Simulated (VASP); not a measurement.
Wanted: the native input for a VASP 6.6.1 run.

* Task: single point
* Functional: PBE
* Potentials or basis: VASP PAW PBE potentials, release 64 (Co)
* Cutoff: 520 eV
* k mesh: 24 × 24 × 13
* Occupations: fermi-dirac, width 0.05 eV
* Spin: collinear spin, ferromagnetic start
* Starting moments: [-1.69, -1.69] μB
* Dipole correction: no
* Further INCAR settings: ALGO = Normal; EDIFF = 1e-06; NBANDS = 20

The structure of Co lies in POSCAR:

```
Co
1.0
    2.4251721350      0.0000000000      0.0000000000
   -1.2125860675      2.1002606774      0.0000000000
    0.0000000000      0.0000000000      3.9173794211
Co
2
Direct
    0.3333333333      0.6666666667      0.2500000000
    0.6666666667      0.3333333333      0.7500000000
```

The input as run:

INCAR

```
ALGO = Normal
EDIFF = 1E-6
ENCUT = 520
GGA = PE
ISIF = 2
ISMEAR = -1
ISPIN = 2
LASPH = T
LCHARG = F
LMAXMIX = 4
LORBIT = 11
LREAL = F
LWAVE = F
MAGMOM = -1.69 -1.69
NBANDS = 20
NELM = 150
PREC = Accurate
SIGMA = 0.05
```

KPOINTS

```
k-points
0
Gamma
  24 24 13
```

Potentials or basis: VASP PAW PBE potentials, release 64 (Co).

Command:

```sh
$ cat potpaw_PBE.64/Co/POTCAR > POTCAR
$ mpirun -np 1 vasp_std > vasp.out
```

It gave:

The pressure is 20.8 GPa. The net moment is -3.07 μB per cell, the site moments are Co -1.54 μB and the valence electrons inside the program's atomic spheres are Co 8.45.

Caveat: the cell stands under pressure.

Run time: 2.1 min on 1 thread of Intel(R) Xeon(R) 6975P-C (Granite Rapids), with other jobs on the host, peak memory 0.32 GiB.
